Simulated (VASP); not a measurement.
# Si3N4 in VASP: notebook, part 2 of 2

VASP 6.6.1.

**4. Relaxation of the atoms, PBE (9.94 Å³/atom)**

This run uses another cell than the first one, of 9.94 Å³/atom.

INCAR reads:

```
  ALGO = Normal
  EDIFF = 1E-6
  EDIFFG = -0.02
  ENCUT = 520
  GGA = PE
  IBRION = 2
  ISIF = 2
  ISMEAR = -1
  KPAR = 4
  LASPH = T
  LCHARG = F
  LREAL = F
  LWAVE = F
  NELM = 80
  NSW = 80
  PREC = Accurate
  SIGMA = 0.02
```

KPOINTS reads:

```
k-points
0
Gamma
  4 4 10
```

POSCAR reads:

```
Si3N4
1.0
    7.4923522818      0.0000000000      0.0000000000
   -3.7461761409      6.4885674101      0.0000000000
    0.0000000000      0.0000000000      2.8630749213
Si N
6 8
Direct
    0.7673199111      0.1735618873      0.3256358183
    0.5937580238      0.7673199111      0.8256358183
    0.8264381127      0.5937580238      0.3256358183
    0.2326800889      0.8264381127      0.8256358183
    0.4062419762      0.2326800889      0.3256358183
    0.1735618873      0.4062419762      0.8256358183
    0.0293608826      0.3297475828      0.3256531520
    0.6996132998      0.0293608826      0.8256531520
    0.6702524172      0.6996132998      0.3256531520
    0.9706391174      0.6702524172      0.8256531520
    0.3003867002      0.9706391174      0.3256531520
    0.3297475828      0.3003867002      0.8256531520
    0.3333333333      0.6666666667     -0.1744669108
    0.6666666667      0.3333333333      0.3255330892
```

Potentials or basis: VASP PAW PBE potentials, release 64 (Si, N).

The run is started by

```
$ cat potpaw_PBE.64/Si/POTCAR potpaw_PBE.64/N/POTCAR > POTCAR
$ mpirun -np 4 vasp_std > vasp.out
```

OUTCAR:

```text
EDIFF = 1E-6
   EDIFFG = -0.02
   ENCUT = 520
   GGA = PE
   IBRION = 2
   ISIF = 2
   ISMEAR = -1
   LASPH = T
   LREAL = F
   NELM = 80
   NSW = 80
   PREC = Accurate

 ion  position               nearest neighbor table
   1  0.767  0.174  0.326-  14 1.70   8 1.71   8 1.71   7 1.71   3 2.95   5 2.95   2 3.01   2 3.01
                             6 3.01   6 3.01
   2  0.594  0.767  0.826-  13 1.70   9 1.71   9 1.71   8 1.71   6 2.95   4 2.95   1 3.01   1 3.01
                             3 3.01   3 3.01
   3  0.826  0.594  0.326-  14 1.70  10 1.71  10 1.71   9 1.71   1 2.95   5 2.95   4 3.01   4 3.01
                             2 3.01   2 3.01
   4  0.233  0.826  0.826-  13 1.70  11 1.71  11 1.71  10 1.71   6 2.95   2 2.95   5 3.01   5 3.01
                             3 3.01   3 3.01
   5  0.406  0.233  0.326-  14 1.70  12 1.71  12 1.71  11 1.71   3 2.95   1 2.95   4 3.01   4 3.01
                             6 3.01   6 3.01
   6  0.174  0.406  0.826-  13 1.70   7 1.71   7 1.71  12 1.71   4 2.95   2 2.95   1 3.01   1 3.01
                             5 3.01   5 3.01
   7  0.029  0.330  0.326-   6 1.71   6 1.71   1 1.71
   8  0.700  0.029  0.826-   1 1.71   1 1.71   2 1.71
   9  0.670  0.700  0.326-   2 1.71   2 1.71   3 1.71
  10  0.971  0.670  0.826-   3 1.71   3 1.71   4 1.71
  11  0.300  0.971  0.326-   4 1.71   4 1.71   5 1.71
  12  0.330  0.300  0.826-   5 1.71   5 1.71   6 1.71
  13  0.333  0.667  0.826-   4 1.70   6 1.70   2 1.70
  14  0.667  0.333  0.326-   1 1.70   3 1.70   5 1.70

  LATTYP: Found a hexagonal cell.
 ALAT       =     7.4923522818
 C/A-ratio  =     0.3821329822

  Lattice vectors:

 A1 = (   7.4923522818,   0.0000000000,   0.0000000000)
 A2 = (  -3.7461761409,   6.4885674101,   0.0000000000)
 A3 = (   0.0000000000,   0.0000000000,   2.8630749213)

Analysis of symmetry for initial positions (statically):
=====================================================================
 Subroutine PRICEL returns:
 Original cell was already a primitive cell.

 Routine SETGRP: Setting up the symmetry group for a
 hexagonal supercell.

 Subroutine GETGRP returns: Found  6 space group operations
 (whereof  3 operations were pure point group operations)
 out of a pool of 24 trial point group operations.

The static configuration has the point symmetry C_3 .
 The point group associated with its full space group is C_6 .

[... 151 lines left out ...]
   ISMEAR =    -1;   SIGMA  =   0.02  broadening in eV -4-tet -1-fermi 0-gaus
   EFERMI_NEDOS =   21; number of points for ismear=-14 and -15
   IALGO  =     38    algorithm
   IMIX   =      4    mixing-type and parameters
     AMIX     =   0.40;   BMIX     =  1.00
     AMIX_MAG =   1.60;   BMIX_MAG =  1.00
  volume/ion in A,a.u.               =       9.94        67.09
  Fermi-wavevector in a.u.,A,eV,Ry     =   1.263577  2.387814 21.723414  1.596626
  Thomas-Fermi vector in A             =   2.396926
   LORBIT       =      0    0 simple, 1 ext, 2 COOP (PROOUT), +10 PAW based schemes
   GGA     = PE    functional components
   LHFCALC =     F    Hartree Fock is set to
   AEXX    =    0.0000 exact exchange contribution
   IVDW    =     0    specifies the selected vdW correction
   LEPSILON=     F    determine dielectric tensor
   LRPA    =     F    only Hartree local field effects (RPA)
 conjugate gradient relaxation of ions
 non-spin polarized calculation
  energy-cutoff  :      520.00
  volume of cell :      139.19
 maximum number of plane-waves:      3778
 NGX is ok and might be reduce to    56

--------------------------------------- Ionic step        1  -------------------------------------------

 number of electron      64.0000002 magnetization

 Free energy of the ion-electron system (eV)
  ---------------------------------------------------
  ext. energy  EPLUGINS =         0.00000000
  ---------------------------------------------------
  free energy    TOTEN  =      -114.03909510 eV

  energy without entropy =     -114.03909510  energy(sigma->0) =     -114.03909510

------------------------ aborting loop because EDIFF is reached ----------------------------------------

  FORCE on cell =-STRESS in cart. coord.  units (eV):
  Direction    XX          YY          ZZ          XY          YZ          ZX
  --------------------------------------------------------------------------------------
  -------------------------------------------------------------------------------------
  Total       15.3136388     15.3136388     16.0572250     -0.0000000      0.0000000      0.0000000
  in kB      176.2744054    176.2744054    184.8337830     -0.0000005      0.0000000      0.0000000
  external PRESSURE =     179.1275313 kB  Pullay stress =       0.0000000 kB
[... 275 lines left out ...]
--------------------------------------- Ionic step        7  -------------------------------------------

 number of electron      64.0000009 magnetization

 Free energy of the ion-electron system (eV)
  ---------------------------------------------------
  ext. energy  EPLUGINS =         0.00000000
  ---------------------------------------------------
  free energy    TOTEN  =      -114.04549701 eV

  energy without entropy =     -114.04549701  energy(sigma->0) =     -114.04549701

 E-fermi :   7.7001     XC(G=0): -11.0116

 val. band max:        7.2392652680   @ k =   0.0000   0.0000   0.2000
 cond. band min:      11.7508327245   @ k =   0.0000   0.0000   0.0000
 fundamental gap:      4.5115674565
 Fermi energy:         7.7001149382

 k-point     1 :       0.0000    0.0000    0.0000
  band No.  band energies     occupation
      1     -11.3078      2.00000
      2      -9.7532      2.00000
      3      -9.7532      2.00000
      4      -9.0809      2.00000
      5      -8.9847      2.00000
      6      -8.9847      2.00000
[... 1062 lines left out ...]
  FREE ENERGIE OF THE ION-ELECTRON SYSTEM (eV)
  ---------------------------------------------------
  free  energy   TOTEN  =      -114.0454970145 eV

  energy  without entropy=     -114.0454970145  energy(sigma->0) =     -114.04549701

 reached required accuracy - stopping structural energy minimisation
```

OSZICAR:

```text
N       E                     dE             d eps       ncg     rms          rms(c)
DAV:   1     0.317954125199E+03    0.31795E+03   -0.32586E+04  1920   0.149E+03
DAV:   2    -0.107626460660E+03   -0.42558E+03   -0.40868E+03  2504   0.308E+02
DAV:   3    -0.131262653825E+03   -0.23636E+02   -0.23506E+02  2304   0.811E+01
[... 52 lines left out ...]
       N       E                     dE             d eps       ncg     rms          rms(c)
DAV:   1    -0.114045488455E+03   -0.12621E-03   -0.69850E-03  2008   0.447E-01    0.260E-02
DAV:   2    -0.114045500107E+03   -0.11652E-04   -0.18148E-04  2304   0.714E-02    0.167E-02
DAV:   3    -0.114045497227E+03    0.28803E-05   -0.83436E-06  2264   0.184E-02    0.901E-03
DAV:   4    -0.114045497014E+03    0.21248E-06   -0.46601E-06  2152   0.120E-02
   7 F= -.11404550E+03 E0= -.11404550E+03  d E =-.134686E-03
```

Wall time 3.7 min (4 MPI ranks of Oxide Virtual Turin-like, shared host); peak memory 0.3 GiB.

Results:

```yaml
Free_energy: -114.0455 eV
Energy_gained_by_relaxing: 0.5 meV/atom
Ionic_steps: 7
Pressure_after_relaxing: 17.5 GPa
Largest_force_after_relaxing: 0.014 eV/Å
Band_gap_on_the_k_mesh: 4.51 eV (least direct gap 4.70 eV)
```

Forces in eV/Å, atoms in the order of the input:
```
Si   0.002  0.001  0.001
Si   0.000  0.002  0.001
Si  -0.002  0.001  0.001
Si  -0.002 -0.001  0.001
Si   0.000 -0.002  0.001
Si   0.002 -0.001  0.001
N   -0.010  0.010  0.000
N   -0.013 -0.004  0.000
N   -0.003 -0.014  0.000
N    0.010 -0.010  0.000
N    0.013  0.004  0.000
N    0.003  0.014  0.000
N    0.000  0.000 -0.001
N    0.000  0.000 -0.001
```

Stress tensor (GPa, compression positive):
```
17.24  0.00  0.00
 0.00 17.24  0.00
 0.00  0.00 18.13
```

The path:
| step | energy change (eV) | largest force (eV/Å) | pressure (GPa) |
| --- | --- | --- | --- |
| 1 | 0.0000 | 0.0675 | 17.91 |
| 2 | -0.0017 | 0.0786 | 17.85 |
| 3 | -0.0023 | 0.1423 | 17.79 |
| 4 | -0.0030 | 0.1276 | 17.77 |
| 5 | -0.0048 | 0.0856 | 17.69 |
| 6 | -0.0063 | 0.0374 | 17.55 |
| 7 | -0.0064 | 0.0140 | 17.54 |

Final structure:
```cif
data_structure
_symmetry_space_group_name_H-M 'P 1'
_symmetry_Int_Tables_number 1
_cell_length_a 7.4924
_cell_length_b 7.4924
_cell_length_c 2.8631
_cell_angle_alpha 90.000
_cell_angle_beta 90.000
_cell_angle_gamma 120.000
_cell_volume 139.19
loop_
_atom_site_label
_atom_site_type_symbol
_atom_site_fract_x
_atom_site_fract_y
_atom_site_fract_z
_atom_site_occupancy
Si1 Si 0.76475 0.17110 0.32562 1
Si2 Si 0.59365 0.76475 0.82562 1
Si3 Si 0.82890 0.59365 0.32562 1
Si4 Si 0.23525 0.82890 0.82562 1
Si5 Si 0.40635 0.23525 0.32562 1
Si6 Si 0.17110 0.40635 0.82562 1
N1 N 0.02692 0.32886 0.32562 1
N2 N 0.69806 0.02692 0.82562 1
N3 N 0.67114 0.69806 0.32562 1
N4 N 0.97308 0.67114 0.82562 1
N5 N 0.30194 0.97308 0.32562 1
N6 N 0.32886 0.30194 0.82562 1
N7 N 0.33333 0.66667 0.82569 1
N8 N 0.66667 0.33333 0.32569 1
```

Levels at points of the mesh, in eV from the valence-band top:
```
           k point  band 30  band 31  band 32  band 33  band 34  band 35
(0.00, 0.00, 0.00)    -0.48    -0.36    -0.19     4.51     5.03     5.19
(0.50, 0.00, 0.00)    -0.78    -0.33    -0.25     4.89     4.97     5.10
(0.00, 0.00, 0.50)    -1.68    -1.45    -1.45     4.87     4.87     4.87
(0.50, 0.00, 0.50)    -1.55    -1.11    -1.11     5.01     5.01     6.05
```

**5. The runs side by side**

| cell | gap on the mesh (eV) | pressure (GPa) | largest force (eV/Å) |
| --- | --- | --- | --- |
| atoms relaxed from a = 7.595, b = 7.595, c = 2.873 Å, angles 90.0, 90.0, 120.0°, 14 atoms, atomic positions A | 4.56 | 9.0 | 0.02 |
| atoms relaxed from a = 7.595, b = 7.595, c = 2.902 Å, angles 90.0, 90.0, 120.0°, 14 atoms, atomic positions B | 4.35 | 6.1 | 0.02 |
| atoms relaxed from a = 7.492, b = 7.492, c = 2.863 Å, angles 90.0, 90.0, 120.0°, 14 atoms, atomic positions A | 4.51 | 17.5 | 0.01 |

Alike in all rows: task relaxation of the atoms; level PBE; potentials or basis VASP PAW PBE potentials, release 64 (Si, N); no spin polarisation; k mesh 4 × 4 × 10; cutoff (eV) 520; smearing fermi-dirac 0.02 eV.

Absolute energies hang on the potentials; compare differences alone.
